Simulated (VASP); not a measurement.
# FeCo: equation of state with PBE+TS

Crystal: FeCo.

```xyz
2
Lattice="2.8570 0.0000 0.0000 0.0000 2.8570 0.0000 0.0000 0.0000 2.8570" Properties=species:S:1:pos:R:3 pbc="T T T"
Co    0.0000    0.0000    0.0000
Fe    1.4285    1.4285    1.4285
```

```json
{
  "Program": "VASP 6.6.1",
  "Task": "equation of state",
  "Functional": "PBE",
  "Dispersion": "TS",
  "Potentials or basis": "VASP PAW PBE potentials, release 64 (Co, Fe)",
  "Cutoff": "350 eV",
  "k mesh": "13 × 13 × 13",
  "Occupations": "gaussian, width 0.07 eV",
  "Spin": "collinear spin, ferromagnetic start",
  "Starting moments": "[2.0, 3.0] μB"
}
```

```json
{
 "Equilibrium volume": "10.85 Å³/atom",
 "Bulk modulus": "232 GPa",
 "Pressure derivative of the bulk modulus": "4.8 (rough: it moves with the points fitted)"
}
```

Energy against volume, from the lowest point:
```csv
volume (Å³/atom),energy (meV/atom)
10.727,0.00
11.194,6.20
11.660,36.71
12.126,86.15
12.593,150.23
```

It took 63 s on 4 MPI ranks on Intel(R) Xeon(R) Platinum 8488C (Sapphire Rapids), on a shared host, peak memory 0.14 GiB a rank.
